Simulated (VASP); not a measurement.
# Zn27Se27F (a cell with a defect) in VASP: single point with PBE

Aim: the single point of Zn27Se27F (a cell with a defect) with PBE.

Program: VASP 6.6.1. These are calculated values, not measurements. Logs are shortened: lines on timing, memory, paths and dates and some standing lists are left out, and cuts for length are marked.

## (1) The cell of the first run

The cell holds a defect, 55 atoms: a = 12.017 Å, b = 12.017 Å, c = 12.017 Å, α = 60.00°, β = 60.00°, γ = 60.00°.

## (2) Single point, PBE

The input, INCAR:

```
ALGO     = Normal         # electronic algorithm
EDIFF    = 1E-7           # SCF threshold, eV
ENCUT    = 520            # plane-wave cutoff, eV
GGA      = PE             # functional
ISIF     = 2              # what is computed and relaxed
ISMEAR   = -1             # smearing method
LASPH    = T              # aspherical terms in the spheres
LCHARG   = F              # write CHGCAR
LREAL    = Auto         
LWAVE    = F              # write WAVECAR
NBANDS   = 280            # bands
NELECT   = 494.0        
NELM     = 100            # most SCF steps
PREC     = Accurate       # precision mode
SIGMA    = 0.01           # smearing width, eV
```

The input, KPOINTS:

```
Automatic mesh
0
Gamma
  1 1 1
  0.25 0.25 0.25
```

The input, POSCAR:

```
Zn27Se27F
1.0
    0.0000000000      8.4973275000      8.4973275000
    8.4973275000      0.0000000000      8.4973275000
    8.4973275000      8.4973275000      0.0000000000
Zn Se F
27 27 1
Direct
    0.0143257983     -0.0154690990     -0.0154734533
   -0.0005335795     -0.0008668608      0.3275021470
   -0.0016810580      0.0077138959      0.6641786491
   -0.0005275188      0.3274764330     -0.0008526799
   -0.0004636164      0.3312000744      0.3312564450
   -0.0098733396      0.3568880922      0.6574724818
   -0.0016675243      0.6640975648      0.0077417871
   -0.0098555105      0.6574932530      0.3568503744
   -0.0006873926      0.6729002736      0.6729156903
    0.3311151653     -0.0016105064     -0.0015694346
    0.3329179674      0.0000654323      0.3317088814
    0.3141717205     -0.0059375139      0.6790404395
    0.3329288532      0.3316532757      0.0001116233
    0.3364833826      0.3291288349      0.3291723780
    0.3314051977      0.3312678604      0.6660499433
    0.3142033186      0.6789994266     -0.0059134475
    0.3314147889      0.6660032816      0.3313062842
    0.3331184422      0.6671251049      0.6671673535
    0.6653636688     -0.0010886952     -0.0010364435
    0.6654533440      0.0007847173      0.3279198077
    0.6615977200      0.0011646603      0.6654852952
    0.6654526967      0.3278944468      0.0008130203
    0.6655969774      0.3323346664      0.3323738552
    0.6641725295      0.3335455177      0.6664857274
    0.6616146077      0.6654395750      0.0011926103
    0.6641757070      0.6664483039      0.3335843534
    0.6697539903      0.6658924232      0.6659279638
    0.0809161469      0.0776415879      0.0776720681
    0.0817497619      0.0809792844      0.4125870752
    0.0652253311      0.1172069689      0.7312843950
    0.0817565876      0.4125171708      0.0810351843
    0.0859078928      0.4126370909      0.4126220273
    0.0806744827      0.4228905500      0.7487761887
    0.0652712279      0.7312334378      0.1171683685
    0.0806810730      0.7487559471      0.4229063197
    0.0818016017      0.7555879187      0.7556072189
    0.4149986569      0.0811480433      0.0812060616
    0.4150041881      0.0793921971      0.4186256797
    0.4111202022      0.0811276251      0.7477458060
    0.4150088366      0.4185634836      0.0794395650
    0.4150491434      0.4149719426      0.4150211346
    0.4135553796      0.4156228532      0.7486566217
    0.4111376194      0.7477054403      0.0811603413
    0.4135520845      0.7486194336      0.4156618066
    0.4303622521      0.7412370537      0.7412651801
    0.7560667751      0.0776931335      0.0777177295
    0.7483145142      0.0819393509      0.4141712203
    0.7462891715      0.0832589423      0.7477296244
    0.7483307546      0.4141222637      0.0819723025
    0.7486564452      0.4156468019      0.4156798711
    0.7438394013      0.4187544849      0.7507295676
    0.7462954088      0.7476764312      0.0832957774
    0.7438512874      0.7506986167      0.4187788455
    0.7492157387      0.7506637234      0.7506905554
    0.1858280147      0.8712248057      0.8712004451
```

Potentials or basis: VASP PAW PBE potentials, release 64 (Zn, Se, F).

Run with:

```console
cat potpaw_PBE.64/Zn/POTCAR potpaw_PBE.64/Se/POTCAR potpaw_PBE.64/F/POTCAR > POTCAR
mpirun -np 1 vasp_std > vasp.out
```

OUTCAR:

```text
EDIFF = 1E-7
   ENCUT = 520
   GGA = PE
   ISIF = 2
   ISMEAR = -1
   LASPH = T
   LREAL = Auto
   NELECT = 494.0
   NELM = 100
   PREC = Accurate

 ion  position               nearest neighbor table
   1  0.014  0.985  0.985-  55 2.05  28 2.49  30 2.54  34 2.54  46 2.54
   2  0.999  0.999  0.328-  29 2.45  28 2.45  35 2.46  47 2.46
   3  0.998  0.008  0.664-  30 2.41  29 2.47  48 2.48  36 2.48
   4  0.999  0.327  0.999-  31 2.45  28 2.45  33 2.46  49 2.46
   5  1.000  0.331  0.331-  32 2.45  29 2.46  31 2.46  50 2.46
   6  0.990  0.357  0.657-  30 2.35  32 2.42  51 2.43  33 2.44
   7  0.998  0.664  0.008-  34 2.41  31 2.47  52 2.48  36 2.48
   8  0.990  0.657  0.357-  34 2.35  32 2.42  53 2.43  35 2.44
   9  0.999  0.673  0.673-  36 2.43  35 2.46  33 2.46  54 2.46
  10  0.331  0.998  0.998-  37 2.45  28 2.46  43 2.46  39 2.46
  11  0.333  0.000  0.332-  38 2.44  37 2.46  29 2.47  44 2.47
  12  0.314  0.994  0.679-  55 2.28  30 2.48  39 2.49  45 2.50  38 2.56
  13  0.333  0.332  0.000-  40 2.44  37 2.46  31 2.47  42 2.47
  14  0.336  0.329  0.329-  40 2.45  38 2.45  41 2.46  32 2.46
  15  0.331  0.331  0.666-  42 2.44  39 2.46  33 2.46  41 2.46
  16  0.314  0.679  0.994-  55 2.28  34 2.48  43 2.49  45 2.50  40 2.56
  17  0.331  0.666  0.331-  44 2.44  43 2.46  35 2.46  41 2.46
[... 35 lines left out ...]
  53  0.744  0.751  0.419-   8 2.43  27 2.43  26 2.44  20 2.46
  54  0.749  0.751  0.751-  27 2.44   9 2.46  21 2.46  25 2.46
  55  0.186  0.871  0.871-   1 2.05  12 2.28  16 2.28

  LATTYP: Found a face centered cubic cell.
 ALAT       =    16.9946550000

  Lattice vectors:

 A1 = (   0.0000000000,   8.4973275000,   8.4973275000)
 A2 = (   8.4973275000,   0.0000000000,   8.4973275000)
 A3 = (   8.4973275000,   8.4973275000,   0.0000000000)

Analysis of symmetry for initial positions (statically):
=====================================================================
 Subroutine PRICEL returns:
 Original cell was already a primitive cell.

 Routine SETGRP: Setting up the symmetry group for a
 face centered cubic supercell.

 Subroutine GETGRP returns: Found  1 space group operations
 (whereof  1 operations were pure point group operations)
 out of a pool of 48 trial point group operations.

The static configuration has the point symmetry C_1 .

Analysis of symmetry for dynamics (positions and initial velocities):
=====================================================================
 Subroutine PRICEL returns:
[... 198 lines left out ...]
   IBRION =     -1    ionic relax: 0-MD 1-quasi-New 2-CG
   NFREE  =      0    steps in history (QN), initial steepest desc. (CG)
   ISIF   =      2    stress and relaxation
   ISYM   =      2    0-nonsym 1-usesym 2-fastsym
   POTIM  = 0.5000    time-step for ionic-motion
   TEBEG  =    0.0;   TEEND  =   0.0 temperature during run
   PSTRESS=    0.0 pullay stress
   NELECT =     494.0000    total number of electrons
   NUPDOWN=      -1.0000    fix difference up-down
   EMIN   =  10.00;   EMAX   =-10.00  energy-range for DOS
   EFERMI =   0.00;   METHOD = LEGACY
   ISMEAR =    -1;   SIGMA  =   0.01  broadening in eV -4-tet -1-fermi 0-gaus
   EFERMI_NEDOS =   21; number of points for ismear=-14 and -15
   IALGO  =     38    algorithm
   IMIX   =      4    mixing-type and parameters
     AMIX     =   0.40;   BMIX     =  1.00
     AMIX_MAG =   1.60;   BMIX_MAG =  1.00
  volume/ion in A,a.u.               =      22.31       150.56
  Fermi-wavevector in a.u.,A,eV,Ry     =   1.208810  2.284320 19.881134  1.461222
  Thomas-Fermi vector in A             =   2.344407
   LORBIT       =      0    0 simple, 1 ext, 2 COOP (PROOUT), +10 PAW based schemes
   GGA     = PE    functional components
   LHFCALC =     F    Hartree Fock is set to
   AEXX    =    0.0000 exact exchange contribution
   IVDW    =     0    specifies the selected vdW correction
   LEPSILON=     F    determine dielectric tensor
   LRPA    =     F    only Hartree local field effects (RPA)
 non-spin polarized calculation
  energy-cutoff  :      520.00
  volume of cell :     1227.09
 maximum number of plane-waves:     33081
 NGX is ok and might be reduce to    90
   NGX = 45   NGY = 45   NGZ = 45

 number of electron     494.0000011 magnetization

 Free energy of the ion-electron system (eV)
  ---------------------------------------------------
  ext. energy  EPLUGINS =         0.00000000
  ---------------------------------------------------
  free energy    TOTEN  =      -159.44093152 eV

  energy without entropy =     -159.44093152  energy(sigma->0) =     -159.44093152

 E-fermi :   2.1521     XC(G=0):  -9.3738

 val. band max:        1.8402424898   @ k =   0.2500   0.0000   0.0000
 cond. band min:       3.5858635953   @ k =   0.2500   0.2500   0.2500
 fundamental gap:      1.7456211055
 Fermi energy:         2.1521153603

 k-point     1 :       0.2500    0.2500    0.2500
  band No.  band energies     occupation
      1     -20.4949      2.00000
      2     -11.5197      2.00000
      3     -11.2031      2.00000
      4     -11.0453      2.00000
      5     -11.0427      2.00000
      6     -11.0331      2.00000
[... 1037 lines left out ...]
    258       5.0913      0.00000
    259       5.1023      0.00000
 [bands above 259 left out]

------------------------ aborting loop because EDIFF is reached ----------------------------------------

  FORCE on cell =-STRESS in cart. coord.  units (eV):
  Direction    XX          YY          ZZ          XY          YZ          ZX
  --------------------------------------------------------------------------------------
  -------------------------------------------------------------------------------------
  Total       34.3962227     34.8099195     34.8031080     -1.3884845     -2.2990074     -1.3842850
  in kB       44.9101255     45.4502771     45.4413834     -1.8129029     -3.0017456     -1.8074198
  external PRESSURE =      45.2672620 kB  Pullay stress =       0.0000000 kB

 VOLUME and BASIS-vectors are now :
 -----------------------------------------------------------------------------
  energy-cutoff  :      520.00
  volume of cell :     1227.09
      direct lattice vectors                 reciprocal lattice vectors
     0.000000000  8.497327500  8.497327500    -0.058842030  0.058842030  0.058842030
     8.497327500  0.000000000  8.497327500     0.058842030 -0.058842030  0.058842030
     8.497327500  8.497327500  0.000000000     0.058842030  0.058842030 -0.058842030

 POSITION                                       TOTAL-FORCE (eV/Angst)
 -----------------------------------------------------------------------------------
     16.73173      8.48758      8.48761         0.080876     -0.045582     -0.047020
     11.27285     11.27569     16.98276        -0.023499     -0.035315     -0.040445
      5.70929     14.12679      8.54859        -0.021486     -0.088293     -0.028677
     11.27276     16.98293     11.27552        -0.023768     -0.039951     -0.035520
      5.62911     11.30818     11.30770        -0.016522     -0.022637     -0.022878
      8.61935     14.00019     11.44603        -0.023886     -0.027741     -0.035916
[... 47 lines left out ...]
     12.75750     12.74520     12.74497         0.030963      0.039093      0.037537
     14.80596      8.98192      8.98212         0.064849      0.299719      0.299534
 -----------------------------------------------------------------------------------
    total drift:                                0.022545      0.030993      0.034768

  FREE ENERGIE OF THE ION-ELECTRON SYSTEM (eV)
  ---------------------------------------------------
  free  energy   TOTEN  =      -159.4409315240 eV

  energy  without entropy=     -159.4409315240  energy(sigma->0) =     -159.44093152
```

Wall time 1.6 h (1 thread of AMD EPYC 7R13 (Zen 3), shared host); peak memory 1.9 GiB.

What came out:

- Free energy: -159.4409 eV
- Largest force: 0.429 eV/Å

Forces in eV/Å, atoms in the order of the input:
```
Zn   0.081 -0.046 -0.047
Zn  -0.023 -0.035 -0.040
Zn  -0.021 -0.088 -0.029
Zn  -0.024 -0.040 -0.036
Zn  -0.017 -0.023 -0.023
Zn  -0.024 -0.028 -0.036
Zn  -0.022 -0.029 -0.088
Zn  -0.024 -0.036 -0.028
Zn  -0.008 -0.002 -0.002
Zn  -0.035 -0.032 -0.032
Zn  -0.021 -0.018 -0.024
Zn  -0.049 -0.012 -0.089
Zn  -0.021 -0.024 -0.018
Zn  -0.047 -0.032 -0.032
Zn  -0.043 -0.033 -0.042
Zn  -0.050 -0.088 -0.012
Zn  -0.044 -0.042 -0.033
Zn  -0.062 -0.010 -0.010
Zn  -0.024 -0.026 -0.026
Zn  -0.010 -0.058 -0.041
Zn  -0.034 -0.050 -0.046
Zn  -0.011 -0.040 -0.058
Zn  -0.029 -0.033 -0.033
Zn  -0.023 -0.034 -0.030
Zn  -0.035 -0.046 -0.050
Zn  -0.023 -0.030 -0.034
Zn  -0.090  0.020  0.020
Se   0.047  0.060  0.060
Se   0.023  0.031  0.027
Se   0.012 -0.045 -0.034
Se   0.022  0.026  0.032
Se   0.040  0.024  0.023
Se   0.022  0.011  0.027
Se   0.014 -0.034 -0.043
Se   0.022  0.028  0.011
Se   0.068  0.080  0.079
Se   0.035  0.026  0.026
Se   0.051  0.034 -0.006
Se   0.043  0.035 -0.001
Se   0.051 -0.006  0.036
Se   0.032  0.027  0.029
Se   0.017  0.030  0.004
Se   0.043 -0.002  0.034
Se   0.018  0.006  0.030
Se  -0.106  0.055  0.055
Se   0.044  0.019  0.018
Se   0.033  0.030  0.023
Se   0.020  0.027  0.002
Se   0.033  0.023  0.031
Se   0.025  0.027  0.028
Se   0.004  0.036  0.026
Se   0.020  0.002  0.028
Se   0.004  0.026  0.036
Se   0.031  0.039  0.038
F    0.065  0.300  0.300
```

Caveat: the cell carries a net charge on a neutralising background, which shifts energy and pressure; the cell is charged against a uniform background, so pressure and absolute levels hang on convention.
